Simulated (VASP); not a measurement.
# Ta4Si3Ni10B3 in VASP: notebook

Ta4Si3Ni10B3 is run at these levels: PBE; tasks: single point.

Everything below comes from runs of VASP 6.6.1. Logs are shortened: lines on timing, memory, paths and dates and some standing lists are left out, and cuts for length are marked.

**1. The cell of the first run**

The cell holds a disordered packing, 20 atoms: a = 6.095 Å, b = 6.186 Å, c = 6.451 Å, α = 91.90°, β = 89.70°, γ = 88.66°.

**2. Single point, PBE**

The input, INCAR:

```
ALGO     = Normal         # electronic algorithm
EDIFF    = 1E-6           # SCF threshold, eV
ENCUT    = 520            # plane-wave cutoff, eV
GGA      = PE             # functional
GGA_COMPAT= F            
ISIF     = 2              # what is computed and relaxed
ISMEAR   = -1             # smearing method
ISYM     = 0            
LASPH    = T              # aspherical terms in the spheres
LCHARG   = F              # write CHGCAR
LREAL    = F              # projectors in reciprocal space
LWAVE    = F              # write WAVECAR
NBANDS   = 98             # bands
NELM     = 120            # most SCF steps
PREC     = Accurate       # precision mode
SIGMA    = 0.2654         # smearing width, eV
```

The input, KPOINTS:

```
Automatic mesh
0
Gamma
  1 1 1
  0.25 0.25 0.25
```

The input, POSCAR:

```
Ta4Si3Ni10B3
1.0
    6.0946900000      0.0719860000      0.0170140000
    0.0719860000      6.1851890000     -0.1047880000
    0.0170140000     -0.1047880000      6.4497760000
Ni Ta Si B
10 4 3 3
Direct
    0.5457424746      0.9596064487      0.2931449058
    0.4217550225      0.3457389392      0.1346255361
    1.0420566277      0.7148904993      0.8974247159
    0.6332271932      0.0568568521      0.7610591730
    0.8389864847     -0.0390678816      0.0093336015
   -0.0058217023      0.8846862440      0.3205857928
    0.3780656369      0.9598610710     -0.0136602398
    0.7373944425      0.5939401906      0.2414533118
    0.2758279698      0.8527883038      0.6358417786
    0.4477165144      0.3109104096      0.5145433316
    0.4401054666      0.5909134600      0.8014645292
    0.8377021390      0.7201011245      0.5897467280
    0.8639056028      0.2607604698      0.4706158909
    0.8322914797      0.3467785845      0.9016244327
    0.3552230946      0.6698283864      0.2820671929
    0.0379572596      0.5110651117      0.1950003669
    0.2010167253      0.2547427094      0.7431212930
    0.1766511668      0.5809660651      0.5401126689
    0.2778660931     -0.0112748815      0.3752165833
    1.0956024198      0.1480069868      0.0412282189
```

Potentials or basis: VASP PAW PBE potentials, release 64 (Ni, Ta_pv, Si, B).

On the command line:

```sh
> cat potpaw_PBE.64/Ni/POTCAR potpaw_PBE.64/Ta_pv/POTCAR potpaw_PBE.64/Si/POTCAR potpaw_PBE.64/B/POTCAR > POTCAR
> mpirun -np 1 vasp_std > vasp.out
```

OUTCAR:

```text
EDIFF = 1E-6
   ENCUT = 520
   GGA = PE
   ISIF = 2
   ISMEAR = -1
   ISYM = 0
   LASPH = T
   LREAL = F
   NELM = 120
   PREC = Accurate

 ion  position               nearest neighbor table
   1  0.546  0.960  0.293-  19 1.72  15 2.16   7 2.23   8 2.53   5 2.55  10 2.62   2 2.72   6 2.77
                             9 2.85  13 2.93  12 3.02
   2  0.422  0.346  0.135-  15 2.22  20 2.43  10 2.47  16 2.55   7 2.56   8 2.57  11 2.67   1 2.72
                            17 2.91  14 2.91
   3  0.042  0.715  0.897-   5 2.05  16 2.33  12 2.35   9 2.39  18 2.55  11 2.59   7 2.63  14 2.64
                             6 2.90   8 3.01  17 3.12
   4  0.633  0.057  0.761-   5 2.13   7 2.23  14 2.35  10 2.53  12 2.61   9 2.66  13 2.70  17 2.88
                            11 3.16
   5  0.839  0.961  0.009-  20 1.97   3 2.05   4 2.13   6 2.28  14 2.51   1 2.55   7 2.81   8 2.84
                            12 3.05
   6  0.994  0.885  0.321-  19 1.89  12 2.26   5 2.28  16 2.43   8 2.45  15 2.55  20 2.55  13 2.60
                            18 2.62   9 2.68   1 2.77   3 2.90
   7  0.378  0.960  0.986-  20 2.08   4 2.23   1 2.23   9 2.42  11 2.56   2 2.56  19 2.58   3 2.63
                            17 2.66  15 2.67   5 2.81
   8  0.737  0.594  0.241-  16 1.91  15 2.38  12 2.44   6 2.45   1 2.53   2 2.57  13 2.68  14 2.68
                             5 2.84   3 3.01
   9  0.276  0.853  0.636-  18 1.89  19 1.90  11 2.20   3 2.39   7 2.42  15 2.55  17 2.59   4 2.66
                             6 2.68  12 2.83   1 2.85
  10  0.448  0.311  0.515-  17 2.14  18 2.32  19 2.42   2 2.47  11 2.49   4 2.53  13 2.56   1 2.62
                            15 2.77
  11  0.440  0.591  0.801-   9 2.20  18 2.33  10 2.49   7 2.56  17 2.59   3 2.59   2 2.67  14 2.89
                            12 2.92   4 3.16  15 3.16
  12  0.838  0.720  0.590-  18 2.24   6 2.26   3 2.35   8 2.44   4 2.61   9 2.83  11 2.92  13 2.92
                             1 3.02   5 3.05  16 3.05  14 3.11  13 3.46
  13  0.864  0.261  0.471-  10 2.56   6 2.60  16 2.63   8 2.68   4 2.70  17 2.71  18 2.81  14 2.82
                            12 2.92   1 2.93  12 3.46
  14  0.832  0.347  0.902-  20 2.21   4 2.35  16 2.48   5 2.51  17 2.51   3 2.64   8 2.68  13 2.82
                            11 2.89   2 2.91  12 3.11
  15  0.355  0.670  0.282-  18 2.08  19 2.09   1 2.16   2 2.22  16 2.25   8 2.38   6 2.55   9 2.55
                             7 2.67  10 2.77  11 3.16
  16  0.038  0.511  0.195-   8 1.91  15 2.25   3 2.33  18 2.41   6 2.43  20 2.44  14 2.48   2 2.55
                            13 2.63  12 3.05
  17  0.201  0.255  0.743-  10 2.14  20 2.15  18 2.44  14 2.51  11 2.59   9 2.59   7 2.66  13 2.71
                             4 2.88   2 2.91   3 3.12
  18  0.177  0.581  0.540-   9 1.89  15 2.08  12 2.24  10 2.32  11 2.33  16 2.41  17 2.44   3 2.55
                             6 2.62  13 2.81
  19  0.278  0.989  0.375-   1 1.72   6 1.89   9 1.90  15 2.09  10 2.42   7 2.58
  20  0.096  0.148  0.041-   5 1.97   7 2.08  17 2.15  14 2.21   2 2.43  16 2.44   6 2.55

IMPORTANT INFORMATION: All symmetrisations will be switched off!
NOSYMM: (Re-)initialisation of all symmetry stuff for point group C_1.

----------------------------------------------------------------------------------------

                                     Primitive cell

  volume of cell :     243.0336

  direct lattice vectors                    reciprocal lattice vectors
     6.094690000  0.071986000  0.017014000     0.164101201 -0.001917745 -0.000464043
     0.071986000  6.185189000 -0.104788000    -0.001917745  0.161743472  0.002632867
     0.017014000 -0.104788000  6.449776000    -0.000464043  0.002632867  0.155088144

  length of vectors
     6.095138855  6.186495411  6.450649615     0.164113062  0.161776267  0.155111185

  position of ions in fractional coordinates (direct lattice)
     0.545742475  0.959606449  0.293144906
     0.421755023  0.345738939  0.134625536
     0.042056628  0.714890499  0.897424716
     0.633227193  0.056856852  0.761059173
[... 50 lines left out ...]
   TEBEG  =    0.0;   TEEND  =   0.0 temperature during run
   PSTRESS=    0.0 pullay stress
   NELECT =     165.0000    total number of electrons
   NUPDOWN=      -1.0000    fix difference up-down
   EMIN   =  10.00;   EMAX   =-10.00  energy-range for DOS
   EFERMI =   0.00;   METHOD = LEGACY
   ISMEAR =    -1;   SIGMA  =   0.27  broadening in eV -4-tet -1-fermi 0-gaus
   EFERMI_NEDOS =   21; number of points for ismear=-14 and -15
   IALGO  =     38    algorithm
   IMIX   =      4    mixing-type and parameters
     AMIX     =   0.40;   BMIX     =  1.00
     AMIX_MAG =   1.60;   BMIX_MAG =  1.00
  volume/ion in A,a.u.               =      12.15        82.00
  Fermi-wavevector in a.u.,A,eV,Ry     =   1.438845  2.719023 28.167805  2.070275
  Thomas-Fermi vector in A             =   2.557767
   LORBIT       =      0    0 simple, 1 ext, 2 COOP (PROOUT), +10 PAW based schemes
   GGA     = PE    functional components
   LHFCALC =     F    Hartree Fock is set to
   AEXX    =    0.0000 exact exchange contribution
   IVDW    =     0    specifies the selected vdW correction
   LEPSILON=     F    determine dielectric tensor
   LRPA    =     F    only Hartree local field effects (RPA)
 non-spin polarized calculation
  energy-cutoff  :      520.00
  volume of cell :      243.03
 maximum number of plane-waves:      6541
 NGX is ok and might be reduce to    48

 number of electron     165.0000001 magnetization

 Free energy of the ion-electron system (eV)
  ---------------------------------------------------
  ext. energy  EPLUGINS =         0.00000000
  ---------------------------------------------------
  free energy    TOTEN  =      -133.29166091 eV

  energy without entropy =     -130.01189158  energy(sigma->0) =     -131.65177625

 E-fermi :   8.5746     XC(G=0): -12.5424

 val. band max:        8.4060936526   @ k =   0.2500   0.2500   0.2500
 cond. band min:       8.5847577525   @ k =   0.2500   0.2500   0.2500
 fundamental gap:      0.1786640999
 Fermi energy:         8.5745822294

 k-point     1 :       0.2500    0.2500    0.2500
  band No.  band energies     occupation
      1     -26.2095      2.00000
      2     -26.1761      2.00000
      3     -26.1310      2.00000
      4     -26.1047      2.00000
      5     -26.0862      2.00000
      6     -26.0358      2.00000
[... 86 lines left out ...]
     93      10.2699      0.00336
     94      10.5931      0.00099
 [bands above 94 left out]

------------------------ aborting loop because EDIFF is reached ----------------------------------------

  FORCE on cell =-STRESS in cart. coord.  units (eV):
  Direction    XX          YY          ZZ          XY          YZ          ZX
  --------------------------------------------------------------------------------------
  -------------------------------------------------------------------------------------
  Total       35.1077696     20.1234634     26.6667126     -1.5104901     -1.1710022      1.9637870
  in kB      231.4448538    132.6621457    175.7979351     -9.9577716     -7.7197283     12.9460913
  external PRESSURE =     179.9683116 kB  Pullay stress =       0.0000000 kB

 VOLUME and BASIS-vectors are now :
 -----------------------------------------------------------------------------
  energy-cutoff  :      520.00
  volume of cell :      243.03
      direct lattice vectors                 reciprocal lattice vectors
     6.094690000  0.071986000  0.017014000     0.164101201 -0.001917745 -0.000464043
     0.071986000  6.185189000 -0.104788000    -0.001917745  0.161743472  0.002632867
     0.017014000 -0.104788000  6.449776000    -0.000464043  0.002632867  0.155088144

 POSITION                                       TOTAL-FORCE (eV/Angst)
 -----------------------------------------------------------------------------------
      3.40020      5.94392      1.79945         4.719522      1.116109      1.120040
      2.59765      2.15471      0.83925        -0.184224     -0.967657     -0.617486
      0.32305      4.33072      5.71399         2.306002     -2.035206      0.427151
      3.87637      0.31750      4.91348        -1.822938      0.097326     -3.518564
      5.18269      6.00296     -0.02622        -1.528518      0.824019      1.937539
      6.12835      5.50992      1.99192         1.003514      1.227882     -1.743210
[... 12 lines left out ...]
      1.77107      6.09614      2.32118        -1.999934      3.279244     -0.382534
      0.59402      0.91801      0.25203         0.858235      0.093536      0.767706
 -----------------------------------------------------------------------------------
    total drift:                               -0.000217     -0.001032     -0.001196

  FREE ENERGIE OF THE ION-ELECTRON SYSTEM (eV)
  ---------------------------------------------------
  free  energy   TOTEN  =      -133.2916609139 eV

  energy  without entropy=     -130.0118915825  energy(sigma->0) =     -131.65177625
```

Wall time 2.7 min (1 thread of Intel Xeon 8481C, shared host); peak memory 0.34 GiB.

Results:

* Free energy: -133.2917 eV
* Pressure: 18.0 GPa
* Largest force: 5.903 eV/Å
* Band gap on the k mesh: zero (an odd number of electrons rules out a gap without spin polarisation)

Forces on the atoms (eV/Å):
```
Ni   4.720  1.116  1.120
Ni  -0.184 -0.968 -0.617
Ni   2.306 -2.035  0.427
Ni  -1.823  0.097 -3.519
Ni  -1.529  0.824  1.938
Ni   1.004  1.228 -1.743
Ni  -1.913  0.384  0.410
Ni  -5.770  1.125 -0.544
Ni  -1.731  4.018 -1.164
Ni  -0.026 -0.039 -1.480
Ta   3.266 -2.176  3.096
Ta  -2.737 -0.346  1.785
Ta   0.981 -0.749 -0.583
Ta  -1.563  0.786 -0.049
Si   1.817 -0.206 -0.071
Si   4.750 -1.754 -0.032
Si   0.012 -1.390  0.785
B   -0.439 -3.288 -0.143
B   -2.000  3.279 -0.383
B    0.858  0.094  0.768
```

Stress tensor (GPa, compression positive):
```
23.14 -1.00  1.29
-1.00 13.27 -0.77
 1.29 -0.77 17.58
```

Levels at points of the mesh, in eV from the Fermi level:
| k point | band 78 | band 79 | band 80 | band 81 | band 82 | band 83 | band 84 | band 85 | band 86 | band 87 |
| --- | --- | --- | --- | --- | --- | --- | --- | --- | --- | --- |
| (0.25, 0.25, 0.25) | -0.70 | -0.61 | -0.53 | -0.28 | -0.17 | 0.01 | 0.09 | 0.25 | 0.31 | 0.77 |

Caveat: the k points lie up to 1.03 Å⁻¹ apart, too coarse for converged energies and pressures of a metal; the atoms stand as in a frame of molecular dynamics; so wide a smearing shifts energies and pressures; spin-orbit coupling is left out, which moves the levels of the heavy elements.

**3. Single point, PBE**

The input, INCAR:

```
SYSTEM = Ta4Si3Ni10B3
PREC = Accurate
ENCUT = 520
EDIFF = 1E-6
ISMEAR = -1
SIGMA = 0.2654
LREAL = .False.
LASPH = .True.
NELM = 120
ALGO = Normal
ISIF = 2
LWAVE = .False.
LCHARG = .True.
GGA = PE
LELF = .True.
LVHAR = .True.
ISYM = 0
NBANDS = 98
GGA_COMPAT = .False.
```

KPOINTS is that of step 2.

The input, POSCAR:

```
Ta4Si3Ni10B3
1.0
    6.0946900000      0.0719860000      0.0170140000
    0.0719860000      6.1851890000     -0.1047880000
    0.0170140000     -0.1047880000      6.4497760000
Ni Ta Si B
10 4 3 3
Direct
    0.5622646444      1.0458652083      0.3085483516
    0.3014042994      0.3085653023      0.0933847700
    1.1122961511      0.6904891684      0.9550498145
    0.5770459027      0.0887815840      0.6888489438
    0.8066488224     -0.0782070505     -0.0317208665
    0.0288097544      0.8863495526      0.3217773187
    0.3672428325      0.9259438157     -0.0188204162
    0.6675301453      0.5917744043      0.2255922529
    0.2397386830      0.9090195745      0.5774869436
    0.4834379502      0.3814624980      0.4300340785
    0.4399274553      0.5853404354      0.8027048889
    0.7817106507      0.7164382542      0.6430815747
    0.8806266502      0.2541662916      0.4979514941
    0.8706480738      0.3363119551      0.8977981950
    0.3774893454      0.7435443580      0.3355282296
    0.0226947704      0.5355819127      0.2215240388
    0.2115636444      0.2025805548      0.7568007738
    0.1064054145      0.5127422564      0.6542682806
    0.2337404538      0.1696856269      0.4021043766
    1.0434262160      0.0431845302      0.0460793316
```

Potentials or basis: VASP PAW PBE potentials, release 64 (Ni, Ta_pv, Si, B).

On the command line:

```sh
> cat potpaw_PBE.64/Ni/POTCAR potpaw_PBE.64/Ta_pv/POTCAR potpaw_PBE.64/Si/POTCAR potpaw_PBE.64/B/POTCAR > POTCAR
> mpirun -np 1 vasp_std > vasp.out
```

Run time: 2.8 min. Hardware: 1 thread of Intel Xeon 8481C, shared host; peak memory 0.33 GiB.

It converged, with:

```yaml
Free_energy: -136.2996 eV
Pressure: 14.5 GPa
Largest_force: 4.839 eV/Å
Band_gap_on_the_k_mesh: zero (an odd number of electrons rules out a gap without spin polarisation)
```

Forces on the atoms (eV/Å):
```
Ni   0.590 -1.080 -0.875
Ni  -0.288  0.095  0.454
Ni  -2.459 -0.296 -1.380
Ni  -0.399  0.272  0.997
Ni  -4.655 -1.124  0.304
Ni  -2.471  0.428 -3.453
Ni   1.755  2.220  0.643
Ni   1.368  0.396 -2.067
Ni  -0.037 -0.628  4.798
Ni  -1.488  0.840  1.623
Ta   1.055 -1.983  0.460
Ta   2.580  1.107 -3.224
Ta  -0.520 -0.242 -2.640
Ta  -3.066  0.463  3.130
Si   0.412 -1.745 -1.711
Si   0.118 -1.184  2.649
Si   2.097  0.497  0.176
B    0.297  0.725  0.313
B    1.204 -0.417 -0.954
B    3.907  1.655  0.755
```

Stress tensor (GPa, compression positive):
```
19.18  1.41 -3.86
 1.41 11.29  7.04
-3.86  7.04 13.09
```

Levels at points of the mesh, in eV from the Fermi level:
```tsv
k point	band 80	band 81	band 82	band 83	band 84	band 85	band 86	band 87
(0.25, 0.25, 0.25)	-0.39	-0.35	-0.12	-0.03	0.01	0.28	0.42	0.57
```

Caveat: the k points lie up to 1.03 Å⁻¹ apart, too coarse for converged energies and pressures of a metal; the atoms stand as in a frame of molecular dynamics; so wide a smearing shifts energies and pressures; spin-orbit coupling is left out, which moves the levels of the heavy elements. Spin polarisation is off, so any magnetic state and its effect on volume and gap are missing.

**4. Single point, PBE**

The input, INCAR:

```
SYSTEM = Ta4Si3Ni10B3
PREC     = Accurate       ! precision mode
ENCUT    = 520            ! plane-wave cutoff, eV
EDIFF    = 1E-6           ! SCF threshold, eV
ISMEAR   = -1             ! smearing method
SIGMA    = 0.1913         ! smearing width, eV
LREAL    = .FALSE.        ! projectors in reciprocal space
LASPH    = .TRUE.         ! aspherical terms in the spheres
NELM     = 120            ! most SCF steps
ALGO     = Normal         ! electronic algorithm
ISIF     = 2              ! what is computed and relaxed
LWAVE    = .FALSE.        ! write WAVECAR
LCHARG   = .FALSE.        ! write CHGCAR
GGA      = PE             ! functional
NBANDS   = 98             ! bands
ISYM     = 0            
GGA_COMPAT= .FALSE.
```

KPOINTS is that of step 3.

The input, POSCAR:

```
Ta4Si3Ni10B3
1.0
    6.0946900000      0.0719860000      0.0170140000
    0.0719860000      6.1851890000     -0.1047880000
    0.0170140000     -0.1047880000      6.4497760000
Ni Ta Si B
10 4 3 3
Direct
    0.6257566815      0.0164887616      0.2897643577
    0.3723285676      0.3249336286      0.0401510606
    0.1305424887      0.6600899378      0.9199932609
    0.5375386617      0.0571003324      0.6479998293
    0.7863256530      0.9221396916      0.9756528954
    0.0007307255      0.8471431607      0.2940523834
    0.3815783718      0.9101386413      1.0397833093
    0.7380678571      0.5483063925      0.2193974556
    0.1008210747      0.9415241380      0.6423678995
    0.4120383978      0.3611770434      0.4741981115
    0.4853205578      0.6095447593      0.7944022757
    0.8087705410      0.7014733690      0.5952162632
    0.9116725508      0.2575019161      0.4579692247
    0.8748372675      0.3487214030      0.9137765927
    0.4391423670      0.7327220174      0.3906006823
    0.1493571192      0.5240082202      0.2644529998
    0.2264755791      0.2503149245      0.7569873349
    0.1379303558      0.5494890769      0.5867355881
    0.2532939652      0.0798634334      0.2805192283
    0.0687745803      0.0208922038      0.0052490383
```

On the command line:

```sh
> cat potpaw_PBE.64/Ni/POTCAR potpaw_PBE.64/Ta_pv/POTCAR potpaw_PBE.64/Si/POTCAR potpaw_PBE.64/B/POTCAR > POTCAR
> mpirun -np 1 vasp_std > vasp.out
```

It took 3.1 min on 1 thread of Intel Xeon 8481C, shared host; peak memory 0.33 GiB.

It converged, with:

```yaml
Free_energy: -137.2945 eV
Pressure: 7.0 GPa
Largest_force: 2.849 eV/Å
Band_gap_on_the_k_mesh: zero (an odd number of electrons rules out a gap without spin polarisation)
```

Forces in eV/Å, atoms in the order of the input:
```
Ni  -0.357  1.255  0.522
Ni   1.141 -0.324  2.246
Ni  -2.128  0.081  0.154
Ni   0.629 -0.996  1.719
Ni  -1.050 -0.989 -1.908
Ni   0.761  1.971 -1.912
Ni  -0.146  0.721 -0.493
Ni  -0.784  0.348 -0.273
Ni   2.029 -0.552  1.308
Ni  -0.455  0.368 -1.907
Ta  -0.099 -0.492  0.643
Ta   0.331  0.941 -0.441
Ta  -0.320 -0.424 -0.103
Ta  -2.114 -1.489  0.445
Si  -0.148  0.996  0.237
Si  -1.139 -1.218 -1.604
Si   1.219 -0.595 -1.265
B    0.938 -0.371  1.528
B   -0.108  0.662  0.796
B    1.800  0.108  0.308
```

Stress tensor (GPa, compression positive):
```
11.06  3.76 -2.07
 3.76  3.47  2.79
-2.07  2.79  6.50
```

Levels at points of the mesh, in eV from the Fermi level:
```
           k point  band 81  band 82  band 83  band 84  band 85  band 86
(0.25, 0.25, 0.25)    -0.26    -0.14    -0.01     0.10     0.22     0.45
```

Caveat: the k points lie up to 1.03 Å⁻¹ apart, too coarse for converged energies and pressures of a metal; the atoms stand as in a frame of molecular dynamics; spin-orbit coupling is left out, which moves the levels of the heavy elements. Spin polarisation is off, so any magnetic state and its effect on volume and gap are missing.

**5. Summary**

| cell | smearing | gap on the mesh (eV) | pressure (GPa) | largest force (eV/Å) |
| --- | --- | --- | --- | --- |
| as given, atomic positions A | fermi-dirac 0.2654 eV | none | 18.0 | 5.90 |
| as given, atomic positions B | fermi-dirac 0.2654 eV | none | 14.5 | 4.84 |
| as given, atomic positions C | fermi-dirac 0.1913 eV | none | 7.0 | 2.85 |

Alike in all rows: task single point; level PBE; potentials or basis VASP PAW PBE potentials, release 64 (Ni, Ta_pv, Si, B); no spin polarisation; k mesh 1 × 1 × 1, shifted; cutoff (eV) 520.

Caveats: all runs use coarse meshes; the atoms stand as in a frame of molecular dynamics; spin-orbit coupling is left out, which moves the levels of the heavy elements; so wide a smearing shifts energies and pressures (at least some runs).

Total energies depend on the potentials used, so only differences within one code and one set of settings carry meaning.

The gap in the log of VASP goes by the Fermi energy; the results here count the filled bands.